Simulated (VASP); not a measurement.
# NiO (rock salt type) (Fm-3m) in VASP: further runs

Runs on NiO (rock salt type). Level: PBE. Tasks: single point.

Program: VASP 6.6.1. These are calculated values, not measurements. Logs are shortened: lines on timing, memory, paths and dates and some standing lists are left out, and cuts for length are marked.

## 1. The cell of the first run

The structure is cubic, space group Fm-3m (No. 225). The conventional cell has a = 4.214 Å, b = 4.214 Å, c = 4.214 Å, α = 90.00°, β = 90.00°, γ = 90.00°. Within 2.8 Å of Ni (site symmetry m-3m) lie 6 O at 2.11 Å. Within 2.8 Å of O (site symmetry m-3m) lie 6 Ni at 2.11 Å.

## 2. Single point, PBE

Input file INCAR:

```
SYSTEM = NiO
ALGO = Normal
EDIFF = 1E-7
ENCUT = 520
GGA = PE
ISIF = 2
ISMEAR = -1
LASPH = .TRUE.
LCHARG = .TRUE.
LELF = .TRUE.
LREAL = .FALSE.
LVHAR = .TRUE.
LWAVE = .FALSE.
NBANDS = 15
NELM = 80
PREC = Accurate
SIGMA = 0.06122561905347299
```

Input file KPOINTS:

```
k-points
0
G
  45 45 45
  0 0 0
```

Input file POSCAR:

```
NiO
1.0
    0.0000000000      2.1071995684      2.1071995684
    2.1071995684      0.0000000000      2.1071995684
    2.1071995684      2.1071995684      0.0000000000
Ni O
1 1
Direct
    0.0000000000      0.0000000000      0.0000000000
    0.5000000000      0.5000000000      0.5000000000
```

Potentials or basis: VASP PAW PBE potentials, release 64 (Ni, O).

Command:

```console
cat potpaw_PBE.64/Ni/POTCAR potpaw_PBE.64/O/POTCAR > POTCAR
mpirun -np 1 vasp_std > vasp.out
```

OUTCAR:

```text
SYSTEM = NiO
   EDIFF = 1E-7
   ENCUT = 520
   GGA = PE
   ISIF = 2
   ISMEAR = -1
   LASPH = .TRUE.
   LREAL = .FALSE.
   NELM = 80
   PREC = Accurate

 ion  position               nearest neighbor table
   1  0.000  0.000  0.000-   2 2.11   2 2.11   2 2.11   2 2.11   2 2.11   2 2.11
   2  0.500  0.500  0.500-   1 2.11   1 2.11   1 2.11   1 2.11   1 2.11   1 2.11

  LATTYP: Found a face centered cubic cell.
 ALAT       =     4.2143991368

  Lattice vectors:

 A1 = (   0.0000000000,   2.1071995684,   2.1071995684)
 A2 = (   2.1071995684,   0.0000000000,   2.1071995684)
 A3 = (   2.1071995684,   2.1071995684,   0.0000000000)

Analysis of symmetry for initial positions (statically):
=====================================================================
 Subroutine PRICEL returns:
 Original cell was already a primitive cell.

 Routine SETGRP: Setting up the symmetry group for a
 face centered cubic supercell.

 Subroutine GETGRP returns: Found 48 space group operations
 (whereof 48 operations were pure point group operations)
 out of a pool of 48 trial point group operations.

The static configuration has the point symmetry O_h .

Analysis of symmetry for dynamics (positions and initial velocities):
=====================================================================
 Subroutine PRICEL returns:
 Original cell was already a primitive cell.

 Routine SETGRP: Setting up the symmetry group for a
 face centered cubic supercell.

 Subroutine GETGRP returns: Found 48 space group operations
 (whereof 48 operations were pure point group operations)
 out of a pool of 48 trial point group operations.

The dynamic configuration has the point symmetry O_h .

 Subroutine INISYM returns: Found 48 space group operations
 (whereof 48 operations are pure point group operations),
 and found     1 'primitive' translations

----------------------------------------------------------------------------------------

                                     Primitive cell

  volume of cell :      18.7132

  direct lattice vectors                    reciprocal lattice vectors
     0.000000000  2.107199568  2.107199568    -0.237281749  0.237281749  0.237281749
     2.107199568  0.000000000  2.107199568     0.237281749 -0.237281749  0.237281749
     2.107199568  2.107199568  0.000000000     0.237281749  0.237281749 -0.237281749

  length of vectors
     2.980030208  2.980030208  2.980030208     0.410984046  0.410984046  0.410984046

  position of ions in fractional coordinates (direct lattice)
[... 83 lines left out ...]
   IBRION =     -1    ionic relax: 0-MD 1-quasi-New 2-CG
   NFREE  =      0    steps in history (QN), initial steepest desc. (CG)
   ISIF   =      2    stress and relaxation
   ISYM   =      2    0-nonsym 1-usesym 2-fastsym
   POTIM  = 0.5000    time-step for ionic-motion
   TEBEG  =    0.0;   TEEND  =   0.0 temperature during run
   PSTRESS=    0.0 pullay stress
   NELECT =      16.0000    total number of electrons
   NUPDOWN=      -1.0000    fix difference up-down
   EMIN   =  10.00;   EMAX   =-10.00  energy-range for DOS
   EFERMI =   0.00;   METHOD = LEGACY
   ISMEAR =    -1;   SIGMA  =   0.06  broadening in eV -4-tet -1-fermi 0-gaus
   EFERMI_NEDOS =   21; number of points for ismear=-14 and -15
   IALGO  =     38    algorithm
   IMIX   =      4    mixing-type and parameters
     AMIX     =   0.40;   BMIX     =  1.00
     AMIX_MAG =   1.60;   BMIX_MAG =  1.00
  volume/ion in A,a.u.               =       9.36        63.14
  Fermi-wavevector in a.u.,A,eV,Ry     =   1.553814  2.936284 32.849081  2.414339
  Thomas-Fermi vector in A             =   2.657991
   LORBIT       =      0    0 simple, 1 ext, 2 COOP (PROOUT), +10 PAW based schemes
   GGA     = PE    functional components
   LHFCALC =     F    Hartree Fock is set to
   AEXX    =    0.0000 exact exchange contribution
   IVDW    =     0    specifies the selected vdW correction
   LEPSILON=     F    determine dielectric tensor
   LRPA    =     F    only Hartree local field effects (RPA)
 non-spin polarized calculation
  energy-cutoff  :      520.00
  volume of cell :       18.71
 maximum number of plane-waves:       531
   NGX = 11   NGY = 11   NGZ = 11

 number of electron      16.0000014 magnetization

 Free energy of the ion-electron system (eV)
  ---------------------------------------------------
  ext. energy  EPLUGINS =         0.00000000
  ---------------------------------------------------
  free energy    TOTEN  =       -11.37468540 eV

  energy without entropy =      -11.35057879  energy(sigma->0) =      -11.36263210

 E-fermi :   7.4635     XC(G=0): -12.5277

 val. band max:        7.4634888003   @ k =  -0.3111   0.4667   0.1556
 cond. band min:       7.4635313507   @ k =  -0.4667   0.4000   0.1333
 fundamental gap:      0.0000425505
 Fermi energy:         7.4635270688

 k-point     1 :       0.0000    0.0000    0.0000
  band No.  band energies     occupation
      1     -12.7267      2.00000
      2       4.4714      2.00000
      3       4.4714      2.00000
      4       4.4714      2.00000
      5       5.6914      2.00000
      6       5.6915      2.00000
      7       5.6915      2.00000
      8       5.9954      2.00000
      9       5.9954      2.00000
     10       8.9761      0.00000
     11      25.2437      0.00000
     12      26.3800      0.00000
     13      26.3800      0.00000
     14      26.3800      0.00000
[... 401 lines left out ...]
      2       4.3717      2.00000
      3       4.4501      2.00000
      4       4.4501      2.00000
      5       5.6868      2.00000
      6       5.7142      2.00000
      7       5.7142      2.00000
      8       5.9972      2.00000
      9       6.0631      2.00000
     10       9.0265      0.00000
     11      24.9957      0.00000
     12      26.3004      0.00000
     13      26.3004      0.00000
     14      26.6655      0.00000
     15      29.3477      0.00000

 [... further k-points ...]
[... 5 lines left out ...]
  --------------------------------------------------------------------------------------
  -------------------------------------------------------------------------------------
  Total       -0.8459215     -0.8459215     -0.8459215      0.0000000      0.0000000     -0.0000000
  in kB      -72.4258560    -72.4258560    -72.4258560      0.0000000      0.0000000     -0.0000000
  external PRESSURE =     -72.4258560 kB  Pullay stress =       0.0000000 kB

 VOLUME and BASIS-vectors are now :
 -----------------------------------------------------------------------------
  energy-cutoff  :      520.00
  volume of cell :       18.71
      direct lattice vectors                 reciprocal lattice vectors
     0.000000000  2.107199568  2.107199568    -0.237281749  0.237281749  0.237281749
     2.107199568  0.000000000  2.107199568     0.237281749 -0.237281749  0.237281749
     2.107199568  2.107199568  0.000000000     0.237281749  0.237281749 -0.237281749

 POSITION                                       TOTAL-FORCE (eV/Angst)
 -----------------------------------------------------------------------------------
      0.00000      0.00000      0.00000         0.000000      0.000000      0.000000
      2.10720      2.10720      2.10720         0.000000     -0.000000      0.000000
 -----------------------------------------------------------------------------------
    total drift:                                0.000000     -0.000000     -0.000000

  FREE ENERGIE OF THE ION-ELECTRON SYSTEM (eV)
  ---------------------------------------------------
  free  energy   TOTEN  =       -11.3746854012 eV

  energy  without entropy=      -11.3505787920  energy(sigma->0) =      -11.36263210
```

Wall time 9.2 min (1 thread of Intel Xeon Platinum 8259CL at 2.50GHz (Skylake/Cascade Lake), shared host); peak memory 0.73 GiB.

What came out:

* Free energy: -11.3747 eV
* Pressure: -7.2 GPa
* Band gap on the k mesh: zero (band 8 reaches 8.70 eV, above the bottom of band 9 at 6.00 eV)

Levels at points of the mesh, in eV from the Fermi level:
| k point | band 6 | band 7 | band 8 | band 9 | band 10 | band 11 |
| --- | --- | --- | --- | --- | --- | --- |
| (0.00, 0.00, 0.00) | -1.77 | -1.77 | -1.47 | -1.47 | 1.51 | 17.78 |

Caveat: the run has no spin polarisation; semilocal functionals often make such compounds metallic where correlation or magnetic order opens a gap, which also shifts bond lengths. With open d or f shells a metallic result of PBE can be an artefact of self-interaction; +U or a hybrid may open a gap.

## 3. Single point, PBE

This run uses another cell than the first one, of 9.00 Å³/atom, 0.962 times its volume.

Input file INCAR:

```
SYSTEM = NiO
  PREC = Accurate
  ENCUT = 520
  EDIFF = 1E-7
  ISMEAR = -1
  SIGMA = 0.06122561905347299
  LREAL = .FALSE.
  LASPH = .TRUE.
  NELM = 60
  ALGO = Normal
  ISIF = 2
  LWAVE = .FALSE.
  LCHARG = .TRUE.
  GGA = PE
  LELF = .TRUE.
  LVHAR = .TRUE.
  NBANDS = 15
```

Input file KPOINTS:

```
Automatic mesh
0
G
  45 45 45
  0 0 0
```

Input file POSCAR:

```
NiO
1.0
    0.0000000000      2.0798302424      2.0798302424
    2.0798302424      0.0000000000      2.0798302424
    2.0798302424      2.0798302424      0.0000000000
Ni O
1 1
Direct
    0.0000000000      0.0000000000      0.0000000000
    0.5000000000      0.5000000000      0.5000000000
```

Potentials or basis: VASP PAW PBE potentials, release 64 (Ni, O).

Command:

```console
cat potpaw_PBE.64/Ni/POTCAR potpaw_PBE.64/O/POTCAR > POTCAR
mpirun -np 1 vasp_std > vasp.out
```

Run time: 10 min. Hardware: 1 thread of Oxide Virtual Turin-like, shared host; peak memory 0.69 GiB.

The run converged. Its results:

```yaml
Free_energy: -11.3903 eV
Pressure: 0.2 GPa
Band_gap_on_the_k_mesh: zero (band 8 reaches 9.35 eV, above the bottom of band 9 at 6.48 eV)
```

Levels at points of the mesh, in eV from the Fermi level:
```csv
k point,band 6,band 7,band 8,band 9,band 10,band 11
"(0.00, 0.00, 0.00)",-1.90,-1.90,-1.57,-1.57,1.70,17.88
```

Caveat: the run has no spin polarisation; semilocal functionals often make such compounds metallic where correlation or magnetic order opens a gap, which also shifts bond lengths. With open d or f shells a metallic result of PBE can be an artefact of self-interaction; +U or a hybrid may open a gap.

## 4. Single point, PBE

This run uses another cell than the first one, of 9.18 Å³/atom, 0.981 times its volume.

Input file INCAR:

```
SYSTEM = NiO
  PREC = Accurate
  ENCUT = 520
  EDIFF = 1E-6
  ISMEAR = -1
  SIGMA = 0.06122561905347299
  LREAL = .False.
  LASPH = .True.
  NELM = 100
  ALGO = Normal
  ISIF = 2
  LWAVE = .False.
  LCHARG = .False.
  GGA = PE
  NBANDS = 15
```

Input file KPOINTS:

```
Automatic mesh
0
Gamma
  45 45 45
  0 0 0
```

Input file POSCAR:

```
NiO
1.0
    0.0000000000      2.0936043540      2.0936043540
    2.0936043540      0.0000000000      2.0936043540
    2.0936043540      2.0936043540      0.0000000000
Ni O
1 1
Direct
    0.0000000000      0.0000000000      0.0000000000
    0.5000000000      0.5000000000      0.5000000000
```

Potentials or basis: VASP PAW PBE potentials, release 64 (Ni, O).

Command:

```console
cat potpaw_PBE.64/Ni/POTCAR potpaw_PBE.64/O/POTCAR > POTCAR
mpirun -np 1 vasp_std > vasp.out
```

OUTCAR:

```text
SYSTEM = NiO
   PREC = Accurate
   ENCUT = 520
   EDIFF = 1E-6
   ISMEAR = -1
   LREAL = .False.
   LASPH = .True.
   NELM = 100
   ISIF = 2
   GGA = PE

 ion  position               nearest neighbor table
   1  0.000  0.000  0.000-   2 2.09   2 2.09   2 2.09   2 2.09   2 2.09   2 2.09
   2  0.500  0.500  0.500-   1 2.09   1 2.09   1 2.09   1 2.09   1 2.09   1 2.09

  LATTYP: Found a face centered cubic cell.
 ALAT       =     4.1872087080

  Lattice vectors:

 A1 = (   0.0000000000,   2.0936043540,   2.0936043540)
 A2 = (   2.0936043540,   0.0000000000,   2.0936043540)
 A3 = (   2.0936043540,   2.0936043540,   0.0000000000)

Analysis of symmetry for initial positions (statically):
=====================================================================
 Subroutine PRICEL returns:
 Original cell was already a primitive cell.

 Routine SETGRP: Setting up the symmetry group for a
 face centered cubic supercell.

 Subroutine GETGRP returns: Found 48 space group operations
 (whereof 48 operations were pure point group operations)
 out of a pool of 48 trial point group operations.

The static configuration has the point symmetry O_h .

Analysis of symmetry for dynamics (positions and initial velocities):
=====================================================================
 Subroutine PRICEL returns:
 Original cell was already a primitive cell.

 Routine SETGRP: Setting up the symmetry group for a
 face centered cubic supercell.

 Subroutine GETGRP returns: Found 48 space group operations
 (whereof 48 operations were pure point group operations)
 out of a pool of 48 trial point group operations.

The dynamic configuration has the point symmetry O_h .

 Subroutine INISYM returns: Found 48 space group operations
 (whereof 48 operations are pure point group operations),
 and found     1 'primitive' translations

----------------------------------------------------------------------------------------

                                     Primitive cell

[... 114 lines left out ...]
   LORBIT       =      0    0 simple, 1 ext, 2 COOP (PROOUT), +10 PAW based schemes
   GGA     = PE    functional components
   LHFCALC =     F    Hartree Fock is set to
   AEXX    =    0.0000 exact exchange contribution
   IVDW    =     0    specifies the selected vdW correction
   LEPSILON=     F    determine dielectric tensor
   LRPA    =     F    only Hartree local field effects (RPA)
 non-spin polarized calculation
  energy-cutoff  :      520.00
  volume of cell :       18.35
 maximum number of plane-waves:       531
 NGX is ok and might be reduce to    24
   NGX = 11   NGY = 11   NGZ = 11

 number of electron      16.0000007 magnetization

 Free energy of the ion-electron system (eV)
  ---------------------------------------------------
  ext. energy  EPLUGINS =         0.00000000
  ---------------------------------------------------
  free energy    TOTEN  =       -11.38664820 eV

  energy without entropy =      -11.36296911  energy(sigma->0) =      -11.37480866

 E-fermi :   7.7538     XC(G=0): -12.6411

 val. band max:        7.7537659083   @ k =   0.3111   0.2000   0.0000
 cond. band min:       7.7539887195   @ k =  -0.4889   0.2667   0.0222
 fundamental gap:      0.0002228112
 Fermi energy:         7.7538172529

 k-point     1 :       0.0000    0.0000    0.0000
  band No.  band energies     occupation
      1     -12.6221      2.00000
      2       4.6773      2.00000
      3       4.6773      2.00000
      4       4.6773      2.00000
      5       5.9174      2.00000
      6       5.9174      2.00000
      7       5.9174      2.00000
      8       6.2352      2.00000
      9       6.2353      2.00000
     10       9.3569      0.00000
     11      25.5847      0.00000
     12      26.8053      0.00000
     13      26.8053      0.00000
     14      26.8053      0.00000
[... 401 lines left out ...]
      2       4.5758      2.00000
      3       4.6552      2.00000
      4       4.6552      2.00000
      5       5.9126      2.00000
      6       5.9411      2.00000
      7       5.9411      2.00000
      8       6.2371      2.00000
      9       6.3051      2.00000
     10       9.4072      0.00000
     11      25.3464      0.00000
     12      26.7286      0.00000
     13      26.7286      0.00000
     14      27.0817      0.00000
     15      29.9449      0.00000

 [... further k-points ...]
[... 5 lines left out ...]
  --------------------------------------------------------------------------------------
  -------------------------------------------------------------------------------------
  Total       -0.4155906     -0.4155906     -0.4155906      0.0000000      0.0000000     -0.0000000
  in kB      -36.2796016    -36.2796016    -36.2796016      0.0000000      0.0000000     -0.0000000
  external PRESSURE =     -36.2796016 kB  Pullay stress =       0.0000000 kB

 VOLUME and BASIS-vectors are now :
 -----------------------------------------------------------------------------
  energy-cutoff  :      520.00
  volume of cell :       18.35
      direct lattice vectors                 reciprocal lattice vectors
     0.000000000  2.093604354  2.093604354    -0.238822583  0.238822583  0.238822583
     2.093604354  0.000000000  2.093604354     0.238822583 -0.238822583  0.238822583
     2.093604354  2.093604354  0.000000000     0.238822583  0.238822583 -0.238822583

 POSITION                                       TOTAL-FORCE (eV/Angst)
 -----------------------------------------------------------------------------------
      0.00000      0.00000      0.00000         0.000000     -0.000000     -0.000000
      2.09360      2.09360      2.09360        -0.000000      0.000000      0.000000
 -----------------------------------------------------------------------------------
    total drift:                                0.000000     -0.000000     -0.000000

  FREE ENERGIE OF THE ION-ELECTRON SYSTEM (eV)
  ---------------------------------------------------
  free  energy   TOTEN  =       -11.3866482050 eV

  energy  without entropy=      -11.3629691113  energy(sigma->0) =      -11.37480866
```

OSZICAR:

```text
N       E                     dE             d eps       ncg     rms          rms(c)
DAV:   1     0.780493088250E+02    0.78049E+02   -0.77097E+03 72315   0.137E+03
DAV:   2    -0.939226771852E+01   -0.87442E+02   -0.76785E+02 76350   0.260E+02
DAV:   3    -0.135658298708E+02   -0.41736E+01   -0.40583E+01 80480   0.612E+01
DAV:   4    -0.136036346463E+02   -0.37805E-01   -0.37788E-01 84401   0.571E+00
DAV:   5    -0.136044787131E+02   -0.84407E-03   -0.84406E-03 85407   0.869E-01    0.128E+01
DAV:   6    -0.130300045682E+02    0.57447E+00   -0.13139E+01 71566   0.691E+01    0.152E+01
DAV:   7    -0.114549624189E+02    0.15750E+01   -0.62524E+00 74799   0.612E+01    0.482E+00
DAV:   8    -0.113891796896E+02    0.65783E-01   -0.38776E-01 87956   0.109E+01    0.178E+00
DAV:   9    -0.113874851353E+02    0.16946E-02   -0.29216E-02 79498   0.216E+00    0.273E-01
DAV:  10    -0.113867171635E+02    0.76797E-03   -0.40404E-03 89074   0.140E+00    0.102E-01
DAV:  11    -0.113866639853E+02    0.53178E-04   -0.52553E-04103946   0.318E-01    0.540E-02
DAV:  12    -0.113866472831E+02    0.16702E-04   -0.47828E-05 95880   0.113E-01    0.506E-03
DAV:  13    -0.113866482050E+02   -0.92192E-06   -0.34679E-06 79433   0.189E-02
   1 F= -.11386648E+02 E0= -.11374809E+02  d E =-.236791E-01
```

stdout:

```text
POSCAR found type information on POSCAR NiO
 POSCAR found :  2 types and       2 ions
 scaLAPACK will be used
 LDA part: xc-table for (Slater+PW92), standard interpolation
 POSCAR, INCAR and KPOINTS ok, starting setup
 FFT: planning ... GRIDC
 FFT: planning ... GRID_SOFT
 FFT: planning ... GRID
 WAVECAR not read
 entering main loop
```

Run time: 12 min. Hardware: 1 thread of Oxide Virtual Turin-like, shared host; peak memory 0.68 GiB.

Results:

```
Free energy            : -11.3866 eV
Pressure               : -3.6 GPa
Band gap on the k mesh : zero (band 8 reaches 9.02 eV, above the bottom of band 9 at 6.24 eV)
```

Caveat: the run has no spin polarisation; semilocal functionals often make such compounds metallic where correlation or magnetic order opens a gap, which also shifts bond lengths. Spin polarisation is off, so any magnetic state and its effect on volume and gap are missing.

## 5. The runs side by side

```csv
cell,gap on the mesh (eV),pressure (GPa)
"a = 2.980 Å, angles 60.0°, 2 atoms",none,-7.2
"a = 2.941 Å, angles 60.0°, 2 atoms",none,0.2
"a = 2.961 Å, angles 60.0°, 2 atoms",none,-3.6
```

Alike in all rows: task single point; level PBE; potentials or basis VASP PAW PBE potentials, release 64 (Ni, O); no spin polarisation; k mesh 45 × 45 × 45; cutoff (eV) 520; smearing fermi-dirac 0.0612256 eV.

Caveats: the run has no spin polarisation; semilocal functionals often make such compounds metallic where correlation or magnetic order opens a gap, which also shifts bond lengths.

Total energies depend on the potentials used, so only differences within one code and one set of settings carry meaning.
